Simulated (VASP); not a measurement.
## Nb: single point with PBE

Nb:

```
CELL_PARAMETERS angstrom
-1.65480 1.65480 1.65480
1.65480 -1.65480 1.65480
1.65480 1.65480 -1.65480
ATOMIC_POSITIONS crystal
Nb 0.00000 0.00000 0.00000
```

```json
{
  "Program": "VASP 6.6.1",
  "Task": "single point",
  "Functional": "PBE",
  "Potentials or basis": "VASP PAW PBE potentials, release 64 (Nb_sv)",
  "Cutoff": "500 eV",
  "k mesh": "13 × 13 × 13",
  "Occupations": "fermi-dirac, width 0.1 eV",
  "Spin": "non-collinear spin, zero start, spin-orbit coupling",
  "Starting moments": "[[0.0, 0.0, 0.0]] μB",
  "Dipole correction": "no",
  "Further INCAR settings": "ALGO = Normal; EDIFF = 1e-06; NBANDS = 24"
}
```

The pressure is -0.4 GPa. The net moment is 0.00 μB per cell. The valence electrons inside the program's atomic spheres are Nb 10.72.

Moments on the atoms (μB; x, y, z):
```
Nb  0.00 0.00 0.00
```

It took 2.1 min on 1 thread of Intel(R) Xeon(R) Processor (Emerald Rapids), on a shared host, peak memory 0.22 GiB.
